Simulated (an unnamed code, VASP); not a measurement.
Two plane-wave programs on Ti

Contents of INCAR:

```
ALGO     = Fast           # electronic algorithm
EDIFF    = 1E-6           # SCF threshold, eV
ENCUT    = 520            # plane-wave cutoff, eV
GGA      = PS             # functional
ISIF     = 2              # what is computed and relaxed
ISMEAR   = 0              # smearing method
LASPH    = True           # aspherical terms in the spheres
LCHARG   = False          # write CHGCAR
LREAL    = False          # projectors in reciprocal space
LWAVE    = False          # write WAVECAR
NBANDS   = 12             # bands
NELM     = 80             # most SCF steps
PREC     = Accurate       # precision mode
SIGMA    = 0.15           # smearing width, eV
```

Contents of KPOINTS:

```
k-points
0
Gamma
  26 26 26
```

The input POSCAR:

```
Ti
1.0
    0.0000000000      2.0279211513      2.0684795743
    2.0279211513      0.0000000000      2.0684795743
    2.0279211513      2.0279211513      0.0000000000
Ti
1
Direct
    0.0000000000      0.0000000000      0.0000000000
```

Input for the unnamed code:

```yaml
crystal:
  lattice:
    - [0.0, 2.0279211513, 2.0684795743]
    - [2.0279211513, 0.0, 2.0684795743]
    - [2.0279211513, 2.0279211513, 0.0]
  atoms:
    - { symbol: Ti, position: [0.0, 0.0, 0.0] }
basis:
  ecutwfc: 420
kpoints:
  mp_grid: { grid: [26, 26, 26] }
hamiltonian:
  xc: pbesol
scf:
  occupations: { method: gaussian, width: 0.15 }
output:
  forces: true
  stress: true
  eigenvalues: true
```

Change from the starting cell: strain +0.0200 x Voigt [0, 0, 1, 0, 0, 0], atoms carried along.

Alike in both runs: task single point; functional PBEsol; k mesh 26 × 26 × 26; occupations gaussian, width 0.15 eV; no spin polarisation.

```csv
,VASP,unnamed code
version,VASP 6.6.1,unnamed code
potentials or method,"VASP PAW PBE potentials, release 64 (Ti_sv)","scalar-relativistic, plane waves, PAW"
plane-wave cutoff (eV),520,420
valence electrons in the cell,12,12
```

The unnamed code gave:

* gap on the k mesh at the Fermi level (eV): none
* pressure (GPa): -2.1
* traceless stress, the component that is largest in VASP (GPa): -0.46

Task: Estimate VASP's values.

Result: gap on the k mesh at the Fermi level (eV): none; pressure (GPa): -2.4; traceless stress, the component that is largest in VASP (GPa): -0.46.

VASP's potentials were made for PBE, not for PBEsol. A gap of «none» marks a metal or a gap that the smearing closes.

How long it took:

- unnamed code: 30 s of wall time on 1 thread of an Intel Xeon at 2.5 GHz (Skylake/Cascade Lake), started by `dft run input.yaml --threads 1 --pin off --max-ram 2560MiB --backend cpu --events-out ev --progress --plain --runs-dir out`.

Each time is that of a single run on a host shared with other jobs, which can slow it. A time includes anything else that the run computed. The unnamed code was a development build.
